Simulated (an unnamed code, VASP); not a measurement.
AlO2 in VASP and in the unnamed code

```
Al O
1.0
     2.57093    0.00000    0.00000
     0.00000    2.57093    0.00000
     0.00000    0.00000    4.29425
Al O
1 2
Direct
  0.00000 0.00000 0.00000
  0.50000 0.50000 0.23428
  0.50000 0.50000 0.76572
```

Change from the starting cell: species swapped into the Ga2Cu type (P4/mmm, No. 123).

Alike in both runs: functional PBE; k mesh 8 × 8 × 4; occupations gaussian, width 0.1 eV; collinear spin.

The unnamed code relaxed the structure, and its values are those at the end. VASP's run is a single point on that final structure, the one shown.

```csv
,VASP,unnamed code
version,VASP 6.6.1,unnamed code
potentials or method,"VASP PAW PBE potentials, release 64 (Al, O)","scalar-relativistic, plane waves, PAW"
plane-wave cutoff (eV),520,420
valence electrons in the cell,15,15
```

The unnamed code gave:

- gap on the k mesh at the Fermi level (eV): none
- pressure (GPa): 0.0
- rms of the force components (eV/Å): 0.000
- net moment per atom (μB): 0.16
- size of the moment on the site where the two differ most (μB): 0.22

Estimate VASP's values.

gap on the k mesh at the Fermi level (eV): none; pressure (GPa): 0.0; rms of the force components (eV/Å): 0.011; net moment per atom (μB): 0.16; size of the moment on the site where the two differ most (μB): 0.21.

Site moments also hang on the region over which each program counts them. A gap of «none» marks a metal or a gap that the smearing closes.

The k mesh is coarse, so the values compare programs but aren't converged.

Cost of the runs:

- unnamed code: 33 s of wall time on 1 thread of an Arm Neoverse V1, started by `dft run input.yaml --threads 1 --pin off --max-ram 2048MiB --backend cpu --events-out ev --progress --plain --runs-dir out`.

Each time is that of a single run on a host shared with other jobs, which can slow it. The unnamed code's time covers its whole relaxation, of 10 steps. The unnamed code was a development build. These times show the scale of the cost.
